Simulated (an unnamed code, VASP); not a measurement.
Ba in VASP and in the unnamed code

POSCAR

```
Ba
1.0
    2.0136500000     -3.7595000000      0.0000000000
    2.0136500000      3.7595000000      0.0000000000
    0.0000000000      0.0000000000      5.5290000000
Ba
1
Direct
    0.0000000000      0.0000000000      0.0000000000
```

Contents of INCAR.step1:

```
ALGO     = Normal         # electronic algorithm
EDIFF    = 1E-4           # SCF threshold, eV
ENCUT    = 520            # plane-wave cutoff, eV
GGA      = PE             # functional
ISMEAR   = 0              # smearing method
LASPH    = T              # aspherical terms in the spheres
LCHARG   = F              # write CHGCAR
LREAL    = F              # projectors in reciprocal space
LWAVE    = T              # write WAVECAR
NBANDS   = 11             # bands
NELM     = 100            # most SCF steps
PREC     = Accurate       # precision mode
SIGMA    = 0.15           # smearing width, eV
```

INCAR.step2

```
ALGO     = Normal         # electronic algorithm
EDIFF    = 1E-6           # SCF threshold, eV
ENCUT    = 520            # plane-wave cutoff, eV
ISIF     = 2              # what is computed and relaxed
ISMEAR   = 0              # smearing method
ISTART   = 1            
LASPH    = T              # aspherical terms in the spheres
LCHARG   = T              # write CHGCAR
LELF     = T              # ELF
LMIXTAU  = T            
LREAL    = F              # projectors in reciprocal space
LVHAR    = T            
LWAVE    = F              # write WAVECAR
METAGGA  = R2SCAN         # meta-GGA
NBANDS   = 11             # bands
NELM     = 100            # most SCF steps
PREC     = Accurate       # precision mode
SIGMA    = 0.15           # smearing width, eV
```

KPOINTS

```
k-points
0
Gamma
  14 14 8
```

Input for the unnamed code:

```yaml
crystal:
  lattice:
    - [2.01365, -3.7595, 0.0]
    - [2.01365, 3.7595, 0.0]
    - [0.0, 0.0, 5.529]
  atoms:
    - { symbol: Ba, position: [0.0, 0.0, 0.0] }
basis:
  ecutwfc: 500
kpoints:
  mp_grid: { grid: [14, 14, 8] }
hamiltonian:
  xc: r2scan
scf:
  occupations: { method: gaussian, width: 0.15 }
output:
  forces: true
  stress: true
  eigenvalues: true
```

Change from the starting cell: strain +0.030 along x and y, -0.030 along z, atoms carried along.

Alike in both runs: task single point; functional r2SCAN; k mesh 14 × 14 × 8; occupations gaussian, width 0.15 eV; no spin polarisation.

```csv
,VASP,unnamed code
version,VASP 6.6.1,unnamed code
potentials or method,"VASP PAW PBE potentials, release 64 (Ba_sv)","scalar-relativistic, plane waves, PAW"
plane-wave cutoff (eV),520,500
valence electrons in the cell,10,10
```

```csv
,VASP,unnamed code,unnamed code less VASP
gap on the k mesh at the Fermi level (eV),none,none,-
pressure (GPa),0.2,0.1,-0.09
"traceless stress, the component that is largest in VASP (GPa)",-2.43,-2.37,+0.058
```

VASP's potentials were made for PBE, not for r2SCAN. A gap of «none» marks a metal or a gap that the smearing closes.

Spin-orbit coupling is off throughout.

Cost of the runs:

- unnamed code: 40 s of wall time on 1 thread of an Arm Neoverse V1, started by `dft run input.yaml --threads 1 --pin off --max-ram 2560MiB --backend cpu --events-out ev --progress --plain --runs-dir out`.

Each run was timed once on a host shared with other jobs, which can slow it. A run may also have computed things that aren't shown. The unnamed code was a development build. These times show the scale of the cost.
